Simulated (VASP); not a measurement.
# PtS2 in VASP: notebook, part 2 of 2

VASP 6.6.1. The steps go on from the part before.

## (5) Single point, PBE+D3(BJ)

This run uses another cell than the first one.

File INCAR:

```
SYSTEM = PtS2
ALGO     = Normal         ! electronic algorithm
DIPOL    = 0.5 0.5 0.500
EDIFF    = 1E-6           ! SCF threshold, eV
ENCUT    = 400            ! plane-wave cutoff, eV
GGA      = PE             ! functional
GGA_COMPAT= .False.      
IDIPOL   = 3            
ISIF     = 2              ! what is computed and relaxed
ISMEAR   = 0              ! smearing method
IVDW     = 12             ! dispersion correction
LASPH    = .True.         ! aspherical terms in the spheres
LCHARG   = .False.        ! write CHGCAR
LDIPOL   = .True.       
LREAL    = .False.        ! projectors in reciprocal space
LWAVE    = .False.        ! write WAVECAR
NBANDS   = 18             ! bands
NELM     = 120            ! most SCF steps
NELMDL   = -8           
PREC     = Accurate       ! precision mode
SIGMA    = 0.02           ! smearing width, eV
```

File KPOINTS:

```
k-points
0
Gamma
  9 9 1
  0 0 0
```

File POSCAR:

```
PtS2
1.0
    3.5410000000      0.0000000000      0.0000000000
   -1.7705000000      3.0665959548      0.0000000000
    0.0000000000      0.0000000000     32.0000000000
Pt S
1 2
Direct
    0.0000000000      0.0000000000      0.5000000000
    0.3333333333      0.6666666667      0.5418437500
    0.6666666667      0.3333333333      0.4581562500
```

Launch:

```
$ cat potpaw_PBE.64/Pt/POTCAR potpaw_PBE.64/S/POTCAR > POTCAR
$ mpirun -np 1 vasp_std > vasp.out
```

Run time: 70 s. Hardware: 1 thread of Intel Xeon 8481C, shared host; peak memory 0.35 GiB.

Results (log left out):

```yaml
Free_energy: -16.1583 eV
Largest_force: 1.178 eV/Å
Band_gap_on_the_k_mesh: 1.70 eV (least direct gap 1.78 eV)
Dispersion_energy_per_atom: -0.271 eV
```

Forces in eV/Å, atoms in the order of the input:
```
Pt   0.000  0.000  0.000
S    0.000  0.000 -1.178
S    0.000  0.000  1.178
```

Levels at points of the mesh, in eV from the valence-band top:
```csv
k point,band 7,band 8,band 9,band 10,band 11,band 12,band 13,band 14,band 15,band 16
"(0.00, 0.00, 0.00)",-2.58,-1.01,-0.79,-0.07,-0.07,2.95,2.95,5.28,5.87,6.31
```

Caveat: spin-orbit coupling is left out, which moves the levels of the heavy elements.

## (6) Single point, PBE+D3(BJ)

This run uses another cell than the first one.

File INCAR:

```
SYSTEM = PtS2
  ALGO = Normal
  DIPOL = 0.5 0.5 0.500
  EDIFF = 1E-6
  ENCUT = 400
  GGA = PE
  GGA_COMPAT = .False.
  IDIPOL = 3
  ISIF = 2
  ISMEAR = 0
  IVDW = 12
  LASPH = .True.
  LCHARG = .False.
  LDIPOL = .True.
  LREAL = .False.
  LWAVE = .False.
  NBANDS = 18
  NELM = 120
  NELMDL = -8
  PREC = Accurate
  SIGMA = 0.02
```

KPOINTS is that of step 5.

File POSCAR:

```
PtS2
1.0
    3.4000000000      0.0000000000      0.0000000000
   -1.7000000000      2.9444863729      0.0000000000
    0.0000000000      0.0000000000     32.0000000000
Pt S
1 2
Direct
    0.0000000000      0.0000000000      0.5000000000
    0.3333333333      0.6666666667      0.5418437500
    0.6666666667      0.3333333333      0.4581562500
```

Potentials or basis: VASP PAW PBE potentials, release 64 (Pt, S).

Launch:

```
$ cat potpaw_PBE.64/Pt/POTCAR potpaw_PBE.64/S/POTCAR > POTCAR
$ mpirun -np 1 vasp_std > vasp.out
```

OUTCAR:

```text
SYSTEM = PtS2
   EDIFF = 1E-6
   ENCUT = 400
   GGA = PE
   ISIF = 2
   ISMEAR = 0
   IVDW = 12
   LASPH = .True.
   LREAL = .False.
   NELM = 120
   NELMDL = -8
   PREC = Accurate
 IVDW          = 12

 ion  position               nearest neighbor table
   1  0.000  0.000  0.500-   2 2.38   3 2.38   3 2.38   2 2.38   3 2.38   2 2.38
   2  0.333  0.667  0.542-   1 2.38   1 2.38   1 2.38
   3  0.667  0.333  0.458-   1 2.38   1 2.38   1 2.38

  LATTYP: Found a hexagonal cell.
 ALAT       =     3.4000000000
 C/A-ratio  =     9.4117647059

  Lattice vectors:

 A1 = (   3.4000000000,   0.0000000000,   0.0000000000)
 A2 = (  -1.7000000000,   2.9444863729,   0.0000000000)
 A3 = (   0.0000000000,   0.0000000000,  32.0000000000)

Analysis of symmetry for initial positions (statically):
=====================================================================
 Subroutine PRICEL returns:
 Original cell was already a primitive cell.

 Routine SETGRP: Setting up the symmetry group for a
 hexagonal supercell.

 Subroutine GETGRP returns: Found 12 space group operations
 (whereof 12 operations were pure point group operations)
 out of a pool of 24 trial point group operations.

The static configuration has the point symmetry D_3d.

Analysis of symmetry for dynamics (positions and initial velocities):
=====================================================================
 Subroutine PRICEL returns:
 Original cell was already a primitive cell.

 Routine SETGRP: Setting up the symmetry group for a
 hexagonal supercell.

 Subroutine GETGRP returns: Found 12 space group operations
 (whereof 12 operations were pure point group operations)
 out of a pool of 24 trial point group operations.

The dynamic configuration has the point symmetry D_3d.

 Subroutine INISYM returns: Found 12 space group operations
 (whereof 12 operations are pure point group operations),
 and found     1 'primitive' translations

----------------------------------------------------------------------------------------

                                     Primitive cell

  volume of cell :     320.3601

  direct lattice vectors                    reciprocal lattice vectors
     3.400000000  0.000000000  0.000000000     0.294117647  0.169808903  0.000000000
    -1.700000000  2.944486373  0.000000000     0.000000000  0.339617805  0.000000000
     0.000000000  0.000000000 32.000000000     0.000000000  0.000000000  0.031250000

  length of vectors
     3.400000000  3.400000000 32.000000000     0.339617805  0.339617805  0.031250000

  position of ions in fractional coordinates (direct lattice)
     0.000000000  0.000000000  0.500000000
     0.333333333  0.666666667  0.541843750
     0.666666667  0.333333333  0.458156250

  ion indices of the primitive-cell ions
   primitive index   ion index
                 1           1
                 2           2
                 3           3

----------------------------------------------------------------------------------------

 KPOINTS: k-points

Automatic generation of k-mesh.
 Grid dimensions read from file:
 generate k-points for:    9    9    1

 Generating k-lattice:

  Cartesian coordinates                     Fractional coordinates (reciprocal lattice)
[... 24 lines left out ...]
  0.333333  0.111111  0.000000     12.000000
  0.444444  0.111111  0.000000      6.000000
  0.222222  0.222222  0.000000      6.000000
  0.333333  0.222222  0.000000     12.000000
  0.333333  0.333333  0.000000      2.000000
   k-points           NKPTS =     12   k-points in BZ     NKDIM =     12   number of bands    NBANDS=     18
   number of dos      NEDOS =    301   number of ions     NIONS =      3
   total plane-waves  NPLWV = 120960
   dimension x,y,z NGX =    24 NGY =   24 NGZ =  210
   dimension x,y,z NGXF=    48 NGYF=   48 NGZF=  420
   ions per type =               1   2
   NGX,Y,Z   is equivalent  to a cutoff of  11.74, 11.74, 10.91 a.u.
   NGXF,Y,Z  is equivalent  to a cutoff of  23.47, 23.47, 21.82 a.u.
 SYSTEM =  PtS2
   PREC   = accura    normal or accurate (medium, high low for compatibility)
   ISTART =      0    job   : 0-new  1-cont  2-samecut
   ICHARG =      2    charge: 1-file 2-atom 10-const
   ISPIN  =      1    spin polarized calculation?
   LNONCOLLINEAR =      F non collinear calculations
   LSORBIT =      F    spin-orbit coupling
   LASPH  =      T    aspherical Exc in radial PAW
   ENCUT  =  400.0 eV  29.40 Ry    5.42 a.u.   5.54  5.54 52.18*2*pi/ulx,y,z
   NELM   =    120;   NELMIN=  2; NELMDL= -8     # of ELM steps
   EDIFF  = 0.1E-05   stopping-criterion for ELM
   LREAL  =      F    real-space projection
   EDIFFG = 0.1E-04   stopping-criterion for IOM
   NSW    =      0    number of steps for IOM
   IBRION =     -1    ionic relax: 0-MD 1-quasi-New 2-CG
   NFREE  =      0    steps in history (QN), initial steepest desc. (CG)
   ISIF   =      2    stress and relaxation
   ISYM   =      2    0-nonsym 1-usesym 2-fastsym
   POTIM  = 0.5000    time-step for ionic-motion
   TEBEG  =    0.0;   TEEND  =   0.0 temperature during run
   PSTRESS=    0.0 pullay stress
   NELECT =      22.0000    total number of electrons
   NUPDOWN=      -1.0000    fix difference up-down
   EMIN   =  10.00;   EMAX   =-10.00  energy-range for DOS
   EFERMI =   0.00;   METHOD = LEGACY
   ISMEAR =     0;   SIGMA  =   0.02  broadening in eV -4-tet -1-fermi 0-gaus
   EFERMI_NEDOS =   21; number of points for ismear=-14 and -15
   IALGO  =     38    algorithm
   IMIX   =      4    mixing-type and parameters
     AMIX     =   0.40;   BMIX     =  1.00
     AMIX_MAG =   1.60;   BMIX_MAG =  1.00
  volume/ion in A,a.u.               =     106.79       720.63
  Fermi-wavevector in a.u.,A,eV,Ry     =   0.670403  1.266879  6.115013  0.449441
  Thomas-Fermi vector in A             =   1.745911
   LORBIT       =      0    0 simple, 1 ext, 2 COOP (PROOUT), +10 PAW based schemes
   GGA     = PE    functional components
   LHFCALC =     F    Hartree Fock is set to
   AEXX    =    0.0000 exact exchange contribution
   IVDW    =    12    specifies the selected vdW correction
   LEPSILON=     F    determine dielectric tensor
   LRPA    =     F    only Hartree local field effects (RPA)
 non-spin polarized calculation
 Gauss-broadening in eV      SIGMA  =   0.02
  energy-cutoff  :      400.00
  volume of cell :      320.36
 maximum number of plane-waves:      5901
 NGX is ok and might be reduce to    24
   NGX = 11   NGY = 11   NGZ =105

 number of electron      21.9999998 magnetization

 dipolmoment           0.000000      0.000000     -0.000000 electrons x Angstroem

 Free energy of the ion-electron system (eV)
  ---------------------------------------------------
  ext. energy  EPLUGINS =         0.00000000
  ---------------------------------------------------
  free energy    TOTEN  =       -15.27082185 eV

  energy without entropy =      -15.27082185  energy(sigma->0) =      -15.27082185

 E-fermi :  -3.9007     XC(G=0):  -2.1903

 val. band max:       -4.0620579147   @ k =   0.1111  -0.0000   0.0000
 cond. band min:      -2.4434741762   @ k =   0.2222   0.2222   0.0000
 fundamental gap:      1.6185837386
 Fermi energy:        -3.9007395787

 k-point     1 :       0.0000    0.0000    0.0000
  band No.  band energies     occupation
      1     -18.3888      2.00000
      2     -16.4047      2.00000
      3      -9.9135      2.00000
      4      -9.5563      2.00000
      5      -9.5563      2.00000
      6      -7.1090      2.00000
[... 229 lines left out ...]
      5      -9.5498      2.00000
      6      -7.8042      2.00000
[... 10 lines left out ...]
     17       5.4856      0.00000
     18       6.0791      0.00000

------------------------ aborting loop because EDIFF is reached ----------------------------------------

 vacuum level on the upper side and lower side of the slab       (xc-potential included)        -0.088        -0.088

 Edisp (eV)   -0.88552

 E8    (eV) :    -0.3810

  FORCE on cell =-STRESS in cart. coord.  units (eV):
  Direction    XX          YY          ZZ          XY          YZ          ZX
  --------------------------------------------------------------------------------------
  -------------------------------------------------------------------------------------
  Total       2.47894     2.47894    -0.64694     0.00000     0.00000    -0.00000
  in kB      12.39761    12.39761    -3.23548     0.00000     0.00000    -0.00000
  external pressure =        7.19 kB  Pullay stress =        0.00 kB

 VOLUME and BASIS-vectors are now :
 -----------------------------------------------------------------------------
  energy-cutoff  :      400.00
  volume of cell :      320.36
      direct lattice vectors                 reciprocal lattice vectors
     3.400000000  0.000000000  0.000000000     0.294117647  0.169808903  0.000000000
    -1.700000000  2.944486373  0.000000000     0.000000000  0.339617805  0.000000000
     0.000000000  0.000000000 32.000000000     0.000000000  0.000000000  0.031250000

 POSITION                                       TOTAL-FORCE (eV/Angst)
 -----------------------------------------------------------------------------------
      0.00000      0.00000     16.00000         0.000000      0.000000      0.000000
     -0.00000      1.96299     17.33900        -0.000000      0.000000     -0.230984
      1.70000      0.98150     14.66100         0.000000      0.000000      0.230984
 -----------------------------------------------------------------------------------
    total drift:                                0.000000      0.000000      0.000000

  FREE ENERGIE OF THE ION-ELECTRON SYSTEM (eV)
  ---------------------------------------------------
  free  energy   TOTEN  =       -16.1563383328 eV

  energy  without entropy=      -16.1563383328  energy(sigma->0) =      -16.15633833

 vacuum level on the upper side and lower side of the slab         2.007         2.007
```

stdout:

```text
POSCAR found type information on POSCAR PtS
 POSCAR found :  2 types and       3 ions
 scaLAPACK will be used
 LDA part: xc-table for (Slater+PW92), standard interpolation
 POSCAR, INCAR and KPOINTS ok, starting setup
 FFT: planning ... GRIDC
 FFT: planning ... GRID_SOFT
 FFT: planning ... GRID
 WAVECAR not read
 entering main loop
```

Run time: 1.8 min. Hardware: 1 thread of Intel Xeon (Emerald Rapids), shared host; peak memory 0.35 GiB.

What came out:

```
Free energy                : -16.1563 eV
Largest force              : 0.231 eV/Å
Band gap on the k mesh     : 1.62 eV (least direct gap 1.82 eV)
Dispersion energy per atom : -0.295 eV
```

Forces on the atoms (eV/Å):
```
Pt   0.000  0.000  0.000
S    0.000  0.000 -0.231
S    0.000  0.000  0.231
```

Caveat: spin-orbit coupling is left out, which moves the levels of the heavy elements.

## (7) Overview

```tsv
cell	gap on the mesh (eV)	largest force (eV/Å)
a = 3.329, b = 3.329, c = 32.000 Å, angles 90.0, 90.0, 120.0°, 3 atoms, atomic positions A	1.81	1.47
a = 3.329, b = 3.329, c = 32.000 Å, angles 90.0, 90.0, 120.0°, 3 atoms, atomic positions B	1.94	2.03
a = 3.683, b = 3.683, c = 32.000 Å, angles 90.0, 90.0, 120.0°, 3 atoms, atomic positions C	1.67	0.53
a = 3.541, b = 3.541, c = 32.000 Å, angles 90.0, 90.0, 120.0°, 3 atoms, atomic positions D	1.70	1.18
a = 3.400, b = 3.400, c = 32.000 Å, angles 90.0, 90.0, 120.0°, 3 atoms, atomic positions D	1.62	0.23
```

Alike in all rows: task single point; level PBE+D3(BJ); potentials or basis VASP PAW PBE potentials, release 64 (Pt, S); no spin polarisation; k mesh 9 × 9 × 1; cutoff (eV) 400; smearing gaussian 0.02 eV.

Caveats: spin-orbit coupling is left out, which moves the levels of the heavy elements.

Total energies depend on the potentials used, so only differences within one code and one set of settings carry meaning.
